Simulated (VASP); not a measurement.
A run of VASP 6.6.1 is set up as follows.

Contents of POSCAR:

```
SnO2
1.0
    3.0620983350      0.0000000000      0.0000000000
   -1.5310491675      2.6518549470      0.0000000000
    0.0000000000      0.0000000000     28.8864204808
Sn O
1 2
Direct
    0.3333333333      0.6666666667      0.3115650832
    0.6666666667      0.3333333333      0.3533667906
    0.6666666667      0.3333333333      0.2697633758
```

The input INCAR.step1:

```
PREC = Accurate
ENCUT = 520
ISMEAR = 0
SIGMA = 0.01
LREAL = F
LASPH = T
NELM = 100
LDIPOL = T
IDIPOL = 3
DIPOL = 0.5 0.5 0.312
NBANDS = 20
GGA = PE
ALGO = Normal
EDIFF = 1E-4
LWAVE = T
LCHARG = F
```

Contents of INCAR.step2:

```
PREC = Accurate
ENCUT = 520
EDIFF = 1E-6
ISMEAR = 0
SIGMA = 0.01
LREAL = F
LASPH = T
NELM = 100
ALGO = Normal
ISIF = 2
LWAVE = F
LCHARG = F
LDIPOL = T
IDIPOL = 3
DIPOL = 0.5 0.5 0.312
METAGGA = R2SCAN
LMIXTAU = T
NBANDS = 20
ISTART = 1
```

Contents of KPOINTS:

```
Automatic mesh
0
Gamma
  9 9 1
```

Potentials or basis: VASP PAW PBE potentials, release 64 (Sn_d, O).

Launch:

```console
$ cat potpaw_PBE.64/Sn_d/POTCAR potpaw_PBE.64/O/POTCAR > POTCAR
$ cp INCAR.step1 INCAR
$ mpirun -np 1 vasp_std > vasp.out
$ cp INCAR.step2 INCAR
$ mpirun -np 1 vasp_std > vasp.out
```

**Question.** What does it give for the band gap on the k mesh?

**Answer.** 1.02 eV (least direct gap 1.75 eV).

**Question.** Estimate the largest force.

**Answer.** 0.113 eV/Å.

Forces in eV/Å, atoms in the order of the input:
```
Sn   0.000  0.000  0.000
O    0.000  0.000  0.113
O    0.000  0.000 -0.113
```

Caveat: the PAW data sets were made with another functional, which shifts forces and pressure a little; spin-orbit coupling is left out, which moves the levels of the heavy elements.

Run time: the r2SCAN single point behind this (3 atoms in its input) needed 5.2 min on one MPI rank of Intel Xeon 8259CL. The host was shared, so the time is rough.
